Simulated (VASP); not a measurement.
# TiO2 (I4_1/amd) in VASP: a series of runs, part 3 of 3

VASP 6.6.1. Earlier steps stand in the parts before.

### 5 Electric field gradients, LDA (zz strain of -2 %)

The input, INCAR:

```
  PREC = Accurate
  ENCUT = 520
  EDIFF = 1E-8
  ISMEAR = -1
  SIGMA = 0.08
  LREAL = False
  LASPH = True
  NELM = 60
  ALGO = Normal
  ISIF = 2
  LWAVE = False
  LCHARG = False
  LEFG = True
  NBANDS = 33
```

The input, KPOINTS:

```
Automatic mesh
0
Gamma
  13 13 13
```

The input, POSCAR:

```
TiO2
1.0
   -1.8925000000      1.8925000000      4.6618600000
    1.8925000000     -1.8925000000      4.6618600000
    1.8925000000      1.8925000000     -4.6618600000
Ti O
2 4
Direct
    0.0000000000      0.0000000000      0.0000000000
    0.7500000000      0.2500000000      0.5000000000
    0.2066000000      0.2066000000      0.0000000000
    0.9566000000      0.4566000000      0.5000000000
    0.5434000000      0.0434000000      0.5000000000
    0.7934000000      0.7934000000      0.0000000000
```

Potentials or basis: VASP PAW LDA potentials, release 64 (Ti_sv, O).

The run is started by

```bash
cat potpaw_LDA.64/Ti_sv/POTCAR potpaw_LDA.64/O/POTCAR > POTCAR
mpirun -np 1 vasp_std > vasp.out
```

OUTCAR:

```text
PREC = Accurate
   ENCUT = 520
   EDIFF = 1E-8
   ISMEAR = -1
   LREAL = False
   LASPH = True
   NELM = 60
   ISIF = 2

 ion  position               nearest neighbor table
   1  0.000  0.000  0.000-   3 1.93   6 1.93   4 1.94   5 1.94   5 1.94   4 1.94
   2  0.750  0.250  0.500-   4 1.93   5 1.93   6 1.94   3 1.94   6 1.94   3 1.94
   3  0.207  0.207  0.000-   1 1.93   2 1.94   2 1.94
   4  0.957  0.457  0.500-   2 1.93   1 1.94   1 1.94
   5  0.543  0.043  0.500-   2 1.93   1 1.94   1 1.94
   6  0.793  0.793  0.000-   1 1.93   2 1.94   2 1.94

  LATTYP: Found a body centered tetragonal cell.
 ALAT       =     3.7850000000
 C/A-ratio  =     2.4633342140

[... 1104 lines left out ...]
   3       0.282    13.695   -13.977    -0.002    -0.003    -0.003
   4      13.695     0.282   -13.977    -0.002    -0.003    -0.003
   5       0.282    13.695   -13.977    -0.002    -0.003    -0.003
   6      13.695     0.282   -13.977    -0.002    -0.003    -0.003
---------------------------------------------------------------------

 Electric field gradients after diagonalization (V/A^2)
 (convention: |V_zz| > |V_xx| > |V_yy|)
----------------------------------------------------------------------
 ion       V_xx      V_yy      V_zz     asymmetry (V_yy - V_xx)/ V_zz
----------------------------------------------------------------------
   1      10.717    10.713   -21.431       0.000
   2      10.717    10.713   -21.431       0.000
   3      13.695     0.282   -13.977       0.960
   4      13.695     0.282   -13.977       0.960
   5      13.695     0.282   -13.977       0.960
   6      13.695     0.282   -13.977       0.960
----------------------------------------------------------------------

           NMR quadrupolar parameters

 Cq : quadrupolar parameter    Cq=e*Q*V_zz/h
 eta: asymmetry parameters     (V_yy - V_xx)/ V_zz
 Q  : nuclear electric quadrupole moment in mb (millibarn)
----------------------------------------------------------------------
 ion       Cq(MHz)       eta       Q (mb)
----------------------------------------------------------------------
   1      -0.052       0.000       1.000
   2      -0.052       0.000       1.000
   3      -0.034       0.960       1.000
   4      -0.034       0.960       1.000
   5      -0.034       0.960       1.000
   6      -0.034       0.960       1.000
----------------------------------------------------------------------
```

OSZICAR:

```text
N       E                     dE             d eps       ncg     rms          rms(c)
DAV:   1     0.648639535315E+03    0.64864E+03   -0.24136E+04 12936   0.168E+03
DAV:   2     0.213755065734E+02   -0.62726E+03   -0.58332E+03 14149   0.506E+02
DAV:   3    -0.703629442447E+02   -0.91738E+02   -0.90057E+02 17508   0.187E+02
DAV:   4    -0.751928150481E+02   -0.48299E+01   -0.48200E+01 19328   0.411E+01
DAV:   5    -0.753646752296E+02   -0.17186E+00   -0.17184E+00 16433   0.620E+00    0.326E+01
DAV:   6    -0.591126237768E+02    0.16252E+02   -0.75677E+01 17872   0.889E+01    0.110E+01
DAV:   7    -0.590656063534E+02    0.47017E-01   -0.14598E+01 17133   0.324E+01    0.980E+00
DAV:   8    -0.588457574198E+02    0.21985E+00   -0.62009E-01 17135   0.749E+00    0.587E+00
DAV:   9    -0.588149643910E+02    0.30793E-01   -0.52850E-01 18486   0.757E+00    0.177E+00
DAV:  10    -0.587966744839E+02    0.18290E-01   -0.21453E-01 18109   0.510E+00    0.926E-01
DAV:  11    -0.587864041691E+02    0.10270E-01   -0.38673E-02 16568   0.128E+00    0.257E-01
DAV:  12    -0.587865190774E+02   -0.11491E-03   -0.35371E-03 15112   0.663E-01    0.134E-01
DAV:  13    -0.587863613113E+02    0.15777E-03   -0.59270E-04 17728   0.316E-01    0.509E-02
DAV:  14    -0.587863250706E+02    0.36241E-04   -0.18809E-04 16077   0.888E-02    0.101E-02
DAV:  15    -0.587863255031E+02   -0.43252E-06   -0.99318E-06 17688   0.262E-02    0.526E-03
DAV:  16    -0.587863255126E+02   -0.94769E-08   -0.15728E-06 15858   0.829E-03    0.344E-03
DAV:  17    -0.587863254850E+02    0.27554E-07   -0.11291E-07 15652   0.235E-03    0.978E-04
DAV:  18    -0.587863254838E+02    0.11751E-08   -0.81425E-09 10393   0.609E-04
   1 F= -.58786325E+02 E0= -.58786325E+02  d E =-.181565E-06
```

It took 11 min on 1 thread of Intel Xeon (Emerald Rapids), shared host; peak memory 0.45 GiB.

What came out:

```
Free energy                             : -58.7863 eV
Pressure                                : 0.3 GPa
Largest force                           : 0.592 eV/Å
Band gap on the k mesh                  : 2.07 eV (least direct gap 2.36 eV)
Largest electric field gradient by atom : Ti -21.4; O -14.0 V/Å²
```

Forces on the atoms (eV/Å):
```
Ti   0.000  0.000  0.000
Ti   0.000  0.000  0.000
O    0.000  0.000  0.592
O    0.000  0.000  0.592
O    0.000  0.000 -0.592
O    0.000  0.000 -0.592
```

Stress tensor (GPa, compression positive):
```
-3.13  0.00  0.00
 0.00 -3.13  0.00
 0.00  0.00  7.06
```

Electric field gradients, principal values (V/Å²):
```
atom   least  middle  greatest (by size)
1 Ti  10.713  10.717             -21.431
2 Ti  10.713  10.717             -21.431
 3 O   0.282  13.695             -13.977
 4 O   0.282  13.695             -13.977
 5 O   0.282  13.695             -13.977
 6 O   0.282  13.695             -13.977
```

Caveat: the cell differs from its parent crystal (zz strain of -2 %); the stress differs along the axes, from -3 to 7 GPa; without QUAD_EFG the Cq values of the log hold for a quadrupole moment of 1 mb, not for the nuclei. A k mesh can miss the band edges.

### 6 The runs side by side

| cell | gap on the mesh (eV) | pressure (GPa) | largest force (eV/Å) |
| --- | --- | --- | --- |
| a = 5.498 Å, angles 138.5, 138.5, 60.2°, 6 atoms | 1.90 | -15.2 | 0.08 |
| a = 5.432 Å, angles 140.1, 140.1, 57.7°, 6 atoms | 2.15 | 4.4 | 0.11 |
| a = 5.376 Å, angles 138.8, 138.8, 59.7°, 6 atoms | 2.07 | 0.3 | 0.59 |

Alike in all rows: task electric field gradients; level LDA; potentials or basis VASP PAW LDA potentials, release 64 (Ti_sv, O); no spin polarisation; k mesh 13 × 13 × 13; cutoff (eV) 520; smearing fermi-dirac 0.08 eV.

Caveats: the stress differs along the axes, from -18 to -10 GPa (at least some runs); the cell stands under pressure (at least some runs); the stress differs along the axes, from -3 to 7 GPa (at least some runs).

Absolute energies hang on the potentials; compare differences alone.
